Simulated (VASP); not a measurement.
Here is a VASP 6.6.1 calculation.

File INCAR:

```
SYSTEM = WSe2
ALGO     = Normal         ! electronic algorithm
DIPOL    = 0.5 0.5 0.500
EDIFF    = 1E-6           ! SCF threshold, eV
ENCUT    = 400            ! plane-wave cutoff, eV
GGA      = PE             ! functional
GGA_COMPAT= .FALSE.      
IDIPOL   = 3            
ISIF     = 2              ! what is computed and relaxed
ISMEAR   = 0              ! smearing method
IVDW     = 12             ! dispersion correction
LASPH    = .TRUE.         ! aspherical terms in the spheres
LCHARG   = .FALSE.        ! write CHGCAR
LDIPOL   = .TRUE.       
LREAL    = .FALSE.        ! projectors in reciprocal space
LWAVE    = .FALSE.        ! write WAVECAR
NBANDS   = 20             ! bands
NELM     = 120            ! most SCF steps
NELMDL   = -8           
PREC     = Accurate       ! precision mode
SIGMA    = 0.1            ! smearing width, eV
```

The input KPOINTS:

```
k-points
0
G
  15 15 1
  0 0 0
```

Contents of POSCAR:

```
WSe2
1.0
    3.3300000000      0.0000000000      0.0000000000
   -1.6650000000      2.8838645946      0.0000000000
    0.0000000000      0.0000000000     32.0000000000
W Se
1 2
Direct
    0.0000000000      0.0000000000      0.5000000000
    0.3333333333      0.6666666667      0.5515156250
    0.6666666667      0.3333333333      0.4484843750
```

Potentials or basis: VASP PAW PBE potentials, release 64 (W_sv, Se).

Launch:

```sh
$ cat potpaw_PBE.64/W_sv/POTCAR potpaw_PBE.64/Se/POTCAR > POTCAR
$ mpirun -np 1 vasp_std > vasp.out
```

(1) Estimate the largest force.

(2) What does it give for the dispersion energy per atom?

(3) What does it give for the band gap on the k mesh?

Answers

(1) 0.692 eV/Å.

(2) -0.331 eV.

(3) zero (bands 13 and 14 overlap by 0.58 eV).

Caveat: spin-orbit coupling is left out, which moves the levels of the heavy elements.

Run time: the PBE+D3(BJ) single point behind this (3 atoms in its input) took 7.3 min (wall time) on one MPI rank of Intel Xeon (Emerald Rapids). The host was shared with other jobs.
